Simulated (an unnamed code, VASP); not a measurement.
AlCu3 in VASP and in the unnamed code

File INCAR:

```
PREC = Accurate ; ENCUT = 520
EDIFF = 1E-6 ; ISMEAR = 0
SIGMA = 0.15 ; LREAL = F
LASPH = T ; NELM = 80
ALGO = Fast ; ISIF = 2
LWAVE = F ; LCHARG = T
GGA = CA ; LELF = T
LVHAR = T ; NBANDS = 26
```

File KPOINTS:

```
regular mesh
0
Gamma
  14 14 14
```

Contents of POSCAR:

```
AlCu3
1.0
    0.3520142747      2.9974121307      2.9974121307
    2.9974121307      0.3520142747      2.9974121307
    2.9974121307      2.9974121307      0.3520142747
Al Cu
1 3
Direct
    0.0000000000      0.0000000000      0.0000000000
    0.5000000000      0.5000000000      0.5000000000
    0.2500000000      0.2500000000      0.2500000000
    0.7500000000      0.7500000000      0.7500000000
```

Input for the unnamed code:

```yaml
crystal:
  lattice:
    - [0.3520142747, 2.9974121307, 2.9974121307]
    - [2.9974121307, 0.3520142747, 2.9974121307]
    - [2.9974121307, 2.9974121307, 0.3520142747]
  atoms:
    - { symbol: Al, position: [0.0, 0.0, 0.0] }
    - { symbol: Cu, position: [0.5, 0.5, 0.5] }
    - { symbol: Cu, position: [0.25, 0.25, 0.25] }
    - { symbol: Cu, position: [0.75, 0.75, 0.75] }
basis:
  ecutwfc: 520.0
kpoints:
  mp_grid: { grid: [14, 14, 14] }
hamiltonian:
  xc: lda
  pseudopotentials: { kind: paw, paw: { folder: soft_1 } }
scf:
  occupations: { method: gaussian, width: 0.15 }
output:
  forces: true
  stress: true
  eigenvalues: true
```

Alike in both runs: task single point; functional LDA; k mesh 14 × 14 × 14; occupations gaussian, width 0.15 eV; no spin polarisation.

|  | VASP | unnamed code |
| --- | --- | --- |
| version | VASP 6.6.1 | unnamed code |
| potentials or method | VASP PAW LDA potentials, release 64 (Al, Cu) | scalar-relativistic, plane waves, PAW |
| plane-wave cutoff (eV) | 520 | 520 |
| valence electrons in the cell | 36 | 60 |

```tsv
	VASP	unnamed code	unnamed code less VASP
gap on the k mesh at the Fermi level (eV)	none	none	-
pressure (GPa)	14.2	13.4	-0.82
traceless stress, the component that is largest in VASP (GPa)	-10.86	-10.79	+0.062
rms of the force components (eV/Å)	0.012	0.011	-0.0016
```

The unnamed code warns that its potentials were made for another functional, while VASP's fit it. LDA's correlation is that of Perdew and Zunger in VASP and of Perdew and Wang (1992) in the unnamed code. Atom by atom the forces differ by 0.002 eV/Å (rms over components). A gap of «none» marks a metal or a gap that the smearing closes. VASP's potentials hold 36 valence electrons a cell and the unnamed code's 60, so a difference there can come from the potentials and not from the codes.

Time and hardware:

|  | VASP | unnamed code |
| --- | --- | --- |
| wall time | not given | 41 s |
| run on | 1 core | 2 threads |
| processor | Intel Xeon 6975P-C (Granite Rapids) | Arm Neoverse N1 |
| launch command | `mpirun -np 1 vasp_std > vasp.out` | `dft run input.yaml --threads 2 --pin off --max-ram 4096MiB --backend cpu --events-out ev --progress --plain --runs-dir out` |

Each run was timed once on a host shared with other jobs, which can slow it. A run may also have computed things that aren't shown. The unnamed code was a development build. These times show the scale of the cost.
